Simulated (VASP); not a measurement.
# MnNi2 (P6/mmm) in VASP: single point with PBE

Aim: the single point of MnNi2 with PBE.

All numbers are computed with VASP 6.6.1; they aren't measurements. Logs are shortened: lines on timing, memory, paths and dates and some standing lists are left out, and cuts for length are marked.

**1. The cell of the first run**

The structure is hexagonal, space group P6/mmm (No. 191). Conventional cell: a = 3.194 Å, b = 3.194 Å, c = 3.448 Å, α = 90.00°, β = 90.00°, γ = 120.00°. Mn (site symmetry 6/mmm) has 12 Ni at 2.52 Å and 6 Mn at 3.19 Å within 3.3 Å. Within 2.4 Å of Ni (site symmetry -6m2) lie 3 Ni at 1.84 Å.

**2. Single point, PBE, collinear spin, ferromagnetic start**

INCAR

```
ALGO = Normal ; EDIFF = 1E-6
ENCUT = 600 ; GGA = PE
GGA_COMPAT = False ; ISIF = 2
ISMEAR = 0 ; ISPIN = 2
LASPH = True ; LCHARG = True
LELF = True ; LMAXMIX = 4
LORBIT = 11 ; LREAL = False
LVHAR = True ; LWAVE = False
MAGMOM = 4 2 2 ; NBANDS = 28
NELM = 200 ; PREC = Accurate
SIGMA = 0.1
```

KPOINTS

```
k-points
0
Gamma
  6 6 6
```

POSCAR

```
MnNi2
1.0
    3.1935018010      0.0000000000      0.0000000000
   -1.5967509005      2.7656536867      0.0000000000
    0.0000000000      0.0000000000      3.4481331738
Mn Ni
1 2
Direct
    0.0000000000      0.0000000000      0.0000000000
    0.3333333333      0.6666666667      0.5000000000
    0.6666666667      0.3333333333      0.5000000000
```

Potentials or basis: VASP PAW PBE potentials, release 64 (Mn_pv, Ni).

Command:

```bash
> cat potpaw_PBE.64/Mn_pv/POTCAR potpaw_PBE.64/Ni/POTCAR > POTCAR
> mpirun -np 1 vasp_std > vasp.out
```

OUTCAR:

```text
EDIFF = 1E-6
   ENCUT = 600
   GGA = PE
   ISIF = 2
   ISMEAR = 0
   ISPIN = 2
   LASPH = True
   LORBIT = 11
   LREAL = False
   NELM = 200
   PREC = Accurate

 ion  position               nearest neighbor table
   1  0.000  0.000  0.000-   2 2.52   3 2.52   2 2.52   3 2.52   3 2.52   3 2.52   2 2.52   2 2.52
                             3 2.52   3 2.52   2 2.52   2 2.52
   2  0.333  0.667  0.500-   3 1.84   3 1.84   3 1.84   1 2.52   1 2.52   1 2.52   1 2.52   1 2.52
                             1 2.52
   3  0.667  0.333  0.500-   2 1.84   2 1.84   2 1.84   1 2.52   1 2.52   1 2.52   1 2.52   1 2.52
                             1 2.52

  LATTYP: Found a hexagonal cell.
 ALAT       =     3.1935018010
 C/A-ratio  =     1.0797342193

  Lattice vectors:

 A1 = (   3.1935018010,   0.0000000000,   0.0000000000)
 A2 = (  -1.5967509005,   2.7656536867,   0.0000000000)
 A3 = (   0.0000000000,   0.0000000000,   3.4481331738)

Analysis of symmetry for initial positions (statically):
=====================================================================
 Subroutine PRICEL returns:
 Original cell was already a primitive cell.

 Routine SETGRP: Setting up the symmetry group for a
 hexagonal supercell.

 Subroutine GETGRP returns: Found 24 space group operations
 (whereof 24 operations were pure point group operations)
 out of a pool of 24 trial point group operations.

The static configuration has the point symmetry D_6h.

Analysis of symmetry for dynamics (positions and initial velocities):
=====================================================================
 Subroutine PRICEL returns:
 Original cell was already a primitive cell.

 Routine SETGRP: Setting up the symmetry group for a
 hexagonal supercell.

 Subroutine GETGRP returns: Found 24 space group operations
 (whereof 24 operations were pure point group operations)
 out of a pool of 24 trial point group operations.

The dynamic configuration has the point symmetry D_6h.

Analysis of structural, dynamic, and magnetic symmetry:
=====================================================================
 Subroutine PRICEL returns:
 Original cell was already a primitive cell.

 Routine SETGRP: Setting up the symmetry group for a
 hexagonal supercell.

 Subroutine GETGRP returns: Found 24 space group operations
 (whereof 24 operations were pure point group operations)
[... 120 lines left out ...]
   EFERMI_NEDOS =   21; number of points for ismear=-14 and -15
   IALGO  =     38    algorithm
   IMIX   =      4    mixing-type and parameters
     AMIX     =   0.40;   BMIX     =  1.00
     AMIX_MAG =   1.60;   BMIX_MAG =  1.00
  volume/ion in A,a.u.               =      10.15        68.51
  Fermi-wavevector in a.u.,A,eV,Ry     =   1.681498  3.177571 38.469618  2.827437
  Thomas-Fermi vector in A             =   2.765045
   LORBIT       =     11    0 simple, 1 ext, 2 COOP (PROOUT), +10 PAW based schemes
   GGA     = PE    functional components
   LHFCALC =     F    Hartree Fock is set to
   AEXX    =    0.0000 exact exchange contribution
   IVDW    =     0    specifies the selected vdW correction
   LEPSILON=     F    determine dielectric tensor
   LRPA    =     F    only Hartree local field effects (RPA)
 spin polarized calculation
 Gauss-broadening in eV      SIGMA  =   0.10
  energy-cutoff  :      600.00
  volume of cell :       30.45
 maximum number of plane-waves:      1050
 NGX is ok and might be reduce to    28

 number of electron      32.9999995 magnetization       4.4082491

 Free energy of the ion-electron system (eV)
  ---------------------------------------------------
  ext. energy  EPLUGINS =         0.00000000
  ---------------------------------------------------
  free energy    TOTEN  =       -14.93187541 eV

  energy without entropy =      -14.92099274  energy(sigma->0) =      -14.92643408

 E-fermi :  11.2683     XC(G=0): -13.7100

 val. band max:       11.2320187663   @ k =   0.5000  -0.0000   0.0000
 cond. band min:      11.2738696429   @ k =   0.0000   0.0000   0.0000
 fundamental gap:      0.0418508766
 Fermi energy:        11.2682865545

 spin component 1

 k-point     1 :       0.0000    0.0000    0.0000
  band No.  band energies     occupation
      1     -38.2847      1.00000
      2     -38.2645      1.00000
      3     -38.2645      1.00000
      4       1.4800      1.00000
      5       5.1470      1.00000
      6       7.2511      1.00000
[... 733 lines left out ...]
     27      32.8071      0.00000
     28      33.8618      0.00000

 [... further k-points ...]

 spin component 2

 k-point     1 :       0.0000    0.0000    0.0000
  band No.  band energies     occupation
      1     -34.5407      1.00000
      2     -34.4553      1.00000
      3     -34.4553      1.00000
      4       1.7933      1.00000
      5       5.8700      1.00000
      6       7.6087      1.00000
[... 733 lines left out ...]
     27      33.2261      0.00000
     28      34.1089      0.00000

 [... further k-points ...]
[... 5 lines left out ...]
  --------------------------------------------------------------------------------------
  -------------------------------------------------------------------------------------
  Total       26.1521545     26.1521545      5.3920686      0.0000000      0.0000000      0.0000000
  in kB     1375.8435813   1375.8435813    283.6723425      0.0000000      0.0000000      0.0000000
  external PRESSURE =    1011.7865017 kB  Pullay stress =       0.0000000 kB

 VOLUME and BASIS-vectors are now :
 -----------------------------------------------------------------------------
  energy-cutoff  :      600.00
  volume of cell :       30.45
      direct lattice vectors                 reciprocal lattice vectors
     3.193501801  0.000000000  0.000000000     0.313135881  0.180789085  0.000000000
    -1.596750901  2.765653687  0.000000000     0.000000000  0.361578170  0.000000000
     0.000000000  0.000000000  3.448133174     0.000000000  0.000000000  0.290012001

 POSITION                                       TOTAL-FORCE (eV/Angst)
 -----------------------------------------------------------------------------------
      0.00000      0.00000      0.00000         0.000000      0.000000      0.000000
     -0.00000      1.84377      1.72407        -0.000000      0.000000     -0.000000
      1.59675      0.92188      1.72407         0.000000     -0.000000      0.000000
 -----------------------------------------------------------------------------------
    total drift:                               -0.000000      0.000000     -0.000000

  FREE ENERGIE OF THE ION-ELECTRON SYSTEM (eV)
  ---------------------------------------------------
  free  energy   TOTEN  =       -14.9318754118 eV

  energy  without entropy=      -14.9209927437  energy(sigma->0) =      -14.92643408

 total charge

# of ion       s       p       d       tot
------------------------------------------
    1        0.338   6.298   5.053  11.689
    2        0.753   0.818   8.672  10.243
    3        0.753   0.818   8.672  10.243
--------------------------------------------------
tot          1.844   7.935  22.397  32.176

 magnetization (x)

# of ion       s       p       d       tot
------------------------------------------
    1        0.026   0.022   3.512   3.560
    2       -0.029  -0.011   0.384   0.344
    3       -0.029  -0.011   0.384   0.344
--------------------------------------------------
tot         -0.033  -0.000   4.280   4.247
```

Run time: 84 s. Hardware: 1 thread of Intel Xeon 8481C, shared host; peak memory 0.2 GiB.

What came out:

```
Free energy                                           : -14.9319 eV
Pressure                                              : 101.2 GPa
Net moment                                            : 4.41 μB per cell
Site moments                                          : Mn +3.56; Ni +0.34 μB
Valence electrons inside the program's atomic spheres : Mn 11.69; Ni 10.24
```

Levels at points of the mesh, in eV from the Fermi level:
Spin up:
| k point | band 15 | band 16 | band 17 | band 18 | band 19 | band 20 | band 21 | band 22 | band 23 | band 24 |
| --- | --- | --- | --- | --- | --- | --- | --- | --- | --- | --- |
| (0.00, 0.00, 0.00) | -2.28 | -1.74 | -1.25 | 0.01 | 0.01 | 2.20 | 10.18 | 12.33 | 12.33 | 12.50 |
| (0.50, 0.00, 0.00) | -0.79 | -0.76 | -0.64 | -0.34 | -0.04 | 0.85 | 4.29 | 10.43 | 10.68 | 11.99 |
| (0.00, 0.00, 0.50) | -1.35 | -1.24 | -1.24 | -0.85 | -0.78 | -0.78 | 12.93 | 12.93 | 12.99 | 14.51 |
| (0.50, 0.00, 0.50) | -1.40 | -1.03 | -0.61 | -0.20 | -0.16 | 0.92 | 4.22 | 4.48 | 8.85 | 11.31 |
Spin down:
| k point | band 11 | band 12 | band 13 | band 14 | band 15 | band 16 | band 17 | band 18 |
| --- | --- | --- | --- | --- | --- | --- | --- | --- |
| (0.00, 0.00, 0.00) | -3.35 | -1.47 | -1.47 | -0.79 | 0.71 | 0.71 | 0.96 | 2.27 |
| (0.50, 0.00, 0.00) | -2.62 | -2.61 | -0.31 | -0.18 | 1.14 | 1.30 | 1.67 | 2.11 |
| (0.00, 0.00, 0.50) | -3.26 | -2.78 | -0.91 | -0.91 | -0.35 | 1.66 | 1.72 | 1.72 |
| (0.50, 0.00, 0.50) | -2.08 | -0.69 | -0.41 | -0.33 | -0.20 | 0.15 | 0.77 | 1.39 |

Caveat: the k points lie up to 0.38 Å⁻¹ apart.
